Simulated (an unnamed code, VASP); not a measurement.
One calculation of TeMo5, two programs

Contents of INCAR:

```
SYSTEM = TeMo5
ALGO     = Normal         ! electronic algorithm
EDIFF    = 1E-6           ! SCF threshold, eV
EDIFFG   = -0.04          ! ionic threshold
ENCUT    = 600            ! plane-wave cutoff, eV
GGA      = PE             ! functional
IBRION   = 2              ! ionic algorithm
ISIF     = 3              ! what is computed and relaxed
ISMEAR   = 0              ! smearing method
LASPH    = .True.         ! aspherical terms in the spheres
LCHARG   = .False.        ! write CHGCAR
LREAL    = .False.        ! projectors in reciprocal space
LWAVE    = .False.        ! write WAVECAR
NELM     = 80             ! most SCF steps
NSW      = 90             ! ionic steps
PREC     = Accurate       ! precision mode
SIGMA    = 0.1            ! smearing width, eV
```

The input KPOINTS:

```
k-points
0
Gamma
  3 3 4
  0 0 0
```

File POSCAR:

```
TeMo5
1.0
    5.8045921500      0.0000000000      0.0000000000
   -2.9022960700      5.0269242600      0.0000000000
    0.0000000000      0.0000000000      4.7340730800
Te Mo
1 5
Direct
    0.0000000000      0.0000000000      0.0000000000
    0.5000000000      0.0000000000      0.5000000000
    0.5000000000      0.5000000000      0.5000000000
    0.0000000000      0.5000000000      0.5000000000
    0.3333333300      0.6666666700      0.0000000000
    0.6666666700      0.3333333300      0.0000000000
```

Input for the unnamed code:

```yaml
crystal:
  lattice:
    - [5.80459215, 0.0, 0.0]
    - [-2.90229607, 5.02692426, 0.0]
    - [0.0, 0.0, 4.73407308]
  atoms:
    - { symbol: Te, position: [0.0, 0.0, 0.0] }
    - { symbol: Mo, position: [0.5, 0.0, 0.5] }
    - { symbol: Mo, position: [0.5, 0.5, 0.5] }
    - { symbol: Mo, position: [0.0, 0.5, 0.5] }
    - { symbol: Mo, position: [0.33333333, 0.66666667, 0.0] }
    - { symbol: Mo, position: [0.66666667, 0.33333333, 0.0] }
basis:
  ecutwfc: 420
kpoints:
  mp_grid: { grid: [3, 3, 4] }
hamiltonian:
  xc: pbe
scf:
  occupations: { method: gaussian, width: 0.1 }
  lower_state_search: "off"
output:
  forces: true
  stress: true
  eigenvalues: true
relax:
  adjacent_minimum: "off"
  f_tol: 0.04
  max_steps: 70
  cell: { stress_tol: 0.4 }
```

Change from the starting cell: species swapped into the YNi5 type (P6/mmm, No. 191).

Alike in both runs: task relaxation of cell and atoms; functional PBE; k mesh 3 × 3 × 4; occupations gaussian, width 0.1 eV; no spin polarisation.

|  | VASP | unnamed code |
| --- | --- | --- |
| version | VASP 6.6.1 | unnamed code |
| potentials or method | VASP PAW PBE potentials, release 64 (Te, Mo_sv), cutoff 600 eV | scalar-relativistic, plane waves, PAW |
| valence electrons in the cell | 76 | 86 |

```tsv
	VASP	unnamed code	unnamed code less VASP
gap on the k mesh at the Fermi level, each at its own relaxed structure (eV)	none	none	-
relaxed volume (Å³/atom)	18.09	18.06	-0.021
relaxed cell length with the largest relative difference (Å)	4.886	4.882	-0.0042
```

A gap of «none» marks a metal or a gap that the smearing closes. VASP's potentials hold 76 valence electrons a cell and the unnamed code's 86, so a difference there can come from the potentials and not from the codes.

The k mesh is coarse, so the values compare programs but aren't converged. Neither program's run includes spin-orbit coupling. Noted on VASP's run: the volume moved by over 15 %.

Run times:

|  | unnamed code | VASP |
| --- | --- | --- |
| wall time | 13 s | not given |
| run on | 1 thread | 1 core |
| processor | Intel Xeon 6975P-C (Granite Rapids) | Intel Xeon 6975P-C (Granite Rapids) |
| launch command | `dft run input.yaml --threads 1 --pin off --max-ram 2560MiB --backend cpu --events-out ev --progress --plain --runs-dir out` | `mpirun -np 1 vasp_std > vasp.out` |

Each time is that of a single run on a shared host, so it is rough. The unnamed code's time covers its whole relaxation, of 7 steps. The unnamed code was a development build.
